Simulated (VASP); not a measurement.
Set up this calculation in VASP 6.6.1, as the native input.

| Quantity | Value |
| --- | --- |
| Task | relaxation of cell and atoms |
| Functional | PBE |
| Potentials or basis | VASP PAW PBE potentials, release 64 (Rb_sv) |
| Cutoff | 600 eV |
| k mesh | 10 × 10 × 10 |
| Occupations | fermi-dirac, width 0.08 eV |
| Spin | no spin polarisation |
| Target pressure | 1 GPa |
| Dipole correction | no |
| Further INCAR settings | ALGO = Normal; EDIFF = 1e-06; IBRION = 2; EDIFFG = -0.005; NSW = 60; ISIF = 3 |

The structure of Rb lies in POSCAR:

```
Rb
1.0
    0.0000000000      3.3085761927      3.3085761927
    3.3085761927      0.0000000000      3.3085761927
    3.3085761927      3.3085761927      0.0000000000
Rb
1
Direct
    0.0000000000      0.0000000000      0.0000000000
```

This isn't the form of Rb at room conditions, which is bcc.

These files were run (other wordings do the same):

INCAR

```
SYSTEM = Rb
ALGO = Normal
EDIFF = 1E-6
EDIFFG = -0.005
ENCUT = 600
GGA = PE
IBRION = 2
ISIF = 3
ISMEAR = -1
LASPH = .True.
LCHARG = .False.
LREAL = .False.
LWAVE = .False.
NELM = 60
NSW = 60
PREC = Accurate
PSTRESS = 10.0
SIGMA = 0.08
```

KPOINTS

```
k-points
0
Gamma
  10 10 10
  0 0 0
```

Potentials or basis: VASP PAW PBE potentials, release 64 (Rb_sv).

The run is started by

```console
$ cat potpaw_PBE.64/Rb_sv/POTCAR > POTCAR
$ mpirun -np 1 vasp_std > vasp.out
```

It gave:

The pressure after relaxing is 1.0 GPa. The band gap on the k mesh is zero (an odd number of electrons rules out a gap without spin polarisation).

Caveat: the cell is relaxed towards a set pressure, so the run minimises the enthalpy, not the energy.

It took 11 s on 1 thread of Intel(R) Xeon(R) 6975P-C (Granite Rapids) (shared host), peak memory 0.24 GiB.
